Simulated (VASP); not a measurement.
# Ir (Fm-3m) in VASP: single point with PBE

Aim: the single point of Ir with PBE.

All numbers are computed with VASP 6.6.1; they aren't measurements. Logs are shortened: lines on timing, memory, paths and dates and some standing lists are left out, and cuts for length are marked.

### Step 1. The cell of the first run

The structure is cubic, space group Fm-3m (No. 225). The conventional cell has a = 3.839 Å, b = 3.839 Å, c = 3.839 Å, α = 90.00°, β = 90.00°, γ = 90.00°. Within 3.6 Å of Ir (site symmetry m-3m) lie 12 Ir at 2.71 Å.

### Step 2. Single point, PBE

File INCAR:

```
PREC = Accurate
ENCUT = 500
EDIFF = 1E-6
ISMEAR = -1
SIGMA = 0.05
LREAL = F
LASPH = T
NELM = 120
ALGO = Normal
ISIF = 2
LWAVE = F
LCHARG = F
GGA = PE
NBANDS = 10
GGA_COMPAT = F
```

File KPOINTS:

```
regular mesh
0
Gamma
  18 18 18
```

File POSCAR:

```
Ir
1.0
    0.0000000000      1.9197000000      1.9197000000
    1.9197000000      0.0000000000      1.9197000000
    1.9197000000      1.9197000000      0.0000000000
Ir
1
Direct
    0.0000000000      0.0000000000      0.0000000000
```

Potentials or basis: VASP PAW PBE potentials, release 64 (Ir).

Run with:

```sh
$ cat potpaw_PBE.64/Ir/POTCAR > POTCAR
$ mpirun -np 1 vasp_std > vasp.out
```

OUTCAR:

```text
PREC = Accurate
   ENCUT = 500
   EDIFF = 1E-6
   ISMEAR = -1
   LREAL = F
   LASPH = T
   NELM = 120
   ISIF = 2
   GGA = PE

 ion  position               nearest neighbor table
   1  0.000  0.000  0.000-

  LATTYP: Found a face centered cubic cell.
 ALAT       =     3.8394000000

  Lattice vectors:

 A1 = (   0.0000000000,   1.9197000000,   1.9197000000)
 A2 = (   1.9197000000,   0.0000000000,   1.9197000000)
 A3 = (   1.9197000000,   1.9197000000,   0.0000000000)

Analysis of symmetry for initial positions (statically):
=====================================================================
 Subroutine PRICEL returns:
 Original cell was already a primitive cell.

 Routine SETGRP: Setting up the symmetry group for a
 face centered cubic supercell.

 Subroutine GETGRP returns: Found 48 space group operations
 (whereof 48 operations were pure point group operations)
 out of a pool of 48 trial point group operations.

The static configuration has the point symmetry O_h .

Analysis of symmetry for dynamics (positions and initial velocities):
=====================================================================
 Subroutine PRICEL returns:
 Original cell was already a primitive cell.

 Routine SETGRP: Setting up the symmetry group for a
 face centered cubic supercell.

 Subroutine GETGRP returns: Found 48 space group operations
 (whereof 48 operations were pure point group operations)
 out of a pool of 48 trial point group operations.

The dynamic configuration has the point symmetry O_h .

 Subroutine INISYM returns: Found 48 space group operations
 (whereof 48 operations are pure point group operations),
 and found     1 'primitive' translations

----------------------------------------------------------------------------------------

                                     Primitive cell

  volume of cell :      14.1491

  direct lattice vectors                    reciprocal lattice vectors
     0.000000000  1.919700000  1.919700000    -0.260457363  0.260457363  0.260457363
     1.919700000  0.000000000  1.919700000     0.260457363 -0.260457363  0.260457363
     1.919700000  1.919700000  0.000000000     0.260457363  0.260457363 -0.260457363

  length of vectors
     2.714865776  2.714865776  2.714865776     0.451125386  0.451125386  0.451125386

  position of ions in fractional coordinates (direct lattice)
[... 73 lines left out ...]
   LSORBIT =      F    spin-orbit coupling
   LASPH  =      T    aspherical Exc in radial PAW
   ENCUT  =  500.0 eV  36.75 Ry    6.06 a.u.   4.95  4.95  4.95*2*pi/ulx,y,z
   NELM   =    120;   NELMIN=  2; NELMDL= -5     # of ELM steps
   EDIFF  = 0.1E-05   stopping-criterion for ELM
   LREAL  =      F    real-space projection
   EDIFFG = 0.1E-04   stopping-criterion for IOM
   NSW    =      0    number of steps for IOM
   IBRION =     -1    ionic relax: 0-MD 1-quasi-New 2-CG
   NFREE  =      0    steps in history (QN), initial steepest desc. (CG)
   ISIF   =      2    stress and relaxation
   ISYM   =      2    0-nonsym 1-usesym 2-fastsym
   POTIM  = 0.5000    time-step for ionic-motion
   TEBEG  =    0.0;   TEEND  =   0.0 temperature during run
   PSTRESS=    0.0 pullay stress
   NELECT =       9.0000    total number of electrons
   NUPDOWN=      -1.0000    fix difference up-down
   EMIN   =  10.00;   EMAX   =-10.00  energy-range for DOS
   EFERMI =   0.00;   METHOD = LEGACY
   ISMEAR =    -1;   SIGMA  =   0.05  broadening in eV -4-tet -1-fermi 0-gaus
   EFERMI_NEDOS =   21; number of points for ismear=-14 and -15
   IALGO  =     38    algorithm
   IMIX   =      4    mixing-type and parameters
     AMIX     =   0.40;   BMIX     =  1.00
     AMIX_MAG =   1.60;   BMIX_MAG =  1.00
  volume/ion in A,a.u.               =      14.15        95.48
  Fermi-wavevector in a.u.,A,eV,Ry     =   1.407923  2.660589 26.970118  1.982248
  Thomas-Fermi vector in A             =   2.530133
   LORBIT       =      0    0 simple, 1 ext, 2 COOP (PROOUT), +10 PAW based schemes
   GGA     = PE    functional components
   LHFCALC =     F    Hartree Fock is set to
   AEXX    =    0.0000 exact exchange contribution
   IVDW    =     0    specifies the selected vdW correction
   LEPSILON=     F    determine dielectric tensor
   LRPA    =     F    only Hartree local field effects (RPA)
 non-spin polarized calculation
  energy-cutoff  :      500.00
  volume of cell :       14.15
 maximum number of plane-waves:       370
   NGX =  9   NGY =  9   NGZ =  9

 number of electron       9.0000000 magnetization

 Free energy of the ion-electron system (eV)
  ---------------------------------------------------
  ext. energy  EPLUGINS =         0.00000000
  ---------------------------------------------------
  free energy    TOTEN  =        -8.84437754 eV

  energy without entropy =       -8.83618294  energy(sigma->0) =       -8.84028024

 E-fermi :  10.4355     XC(G=0): -13.9873

 val. band max:       10.4351491567   @ k =   0.5000   0.2222   0.1111
 cond. band min:      10.4457845898   @ k =   0.3333   0.1111   0.0556
 fundamental gap:      0.0106354330
 Fermi energy:        10.4355444605

 k-point     1 :       0.0000    0.0000    0.0000
  band No.  band energies     occupation
      1      -0.7142      2.00000
      2       6.5196      2.00000
      3       6.5196      2.00000
      4       6.5196      2.00000
      5       9.2082      2.00000
      6       9.2082      2.00000
      7      24.7292      0.00000
      8      30.3152      0.00000
      9      30.3152      0.00000
     10      30.3152      0.00000
[... 287 lines left out ...]
 k-point    24 :      -0.2222    0.0556    0.0000
  band No.  band energies     occupation
      1       1.5006      2.00000
      2       5.8540      2.00000
      3       6.9755      2.00000
      4       7.0675      2.00000
      5       8.9196      2.00000
      6       9.7797      2.00000
      7      24.5721      0.00000
      8      27.3618      0.00000
      9      32.4662      0.00000
     10      33.6949      0.00000

 [... further k-points ...]
[... 5 lines left out ...]
  --------------------------------------------------------------------------------------
  -------------------------------------------------------------------------------------
  Total        0.8476554      0.8476554      0.8476554     -0.0000000      0.0000000     -0.0000000
  in kB       95.9842195     95.9842195     95.9842195     -0.0000000      0.0000000     -0.0000000
  external PRESSURE =      95.9842195 kB  Pullay stress =       0.0000000 kB

 VOLUME and BASIS-vectors are now :
 -----------------------------------------------------------------------------
  energy-cutoff  :      500.00
  volume of cell :       14.15
      direct lattice vectors                 reciprocal lattice vectors
     0.000000000  1.919700000  1.919700000    -0.260457363  0.260457363  0.260457363
     1.919700000  0.000000000  1.919700000     0.260457363 -0.260457363  0.260457363
     1.919700000  1.919700000  0.000000000     0.260457363  0.260457363 -0.260457363

 POSITION                                       TOTAL-FORCE (eV/Angst)
 -----------------------------------------------------------------------------------
      0.00000      0.00000      0.00000         0.000000      0.000000      0.000000
 -----------------------------------------------------------------------------------
    total drift:                                0.000000      0.000000      0.000000

  FREE ENERGIE OF THE ION-ELECTRON SYSTEM (eV)
  ---------------------------------------------------
  free  energy   TOTEN  =        -8.8443775380 eV

  energy  without entropy=       -8.8361829366  energy(sigma->0) =       -8.84028024
```

Run time: 19 s. Hardware: 1 thread of Intel Xeon 8481C, shared host; peak memory 0.15 GiB.

What came out:

```
Free energy            : -8.8444 eV
Pressure               : 9.6 GPa
Band gap on the k mesh : zero (an odd number of electrons rules out a gap without spin polarisation)
```

Caveat: the cell stands under pressure; spin-orbit coupling is left out, which moves the levels of the heavy elements.
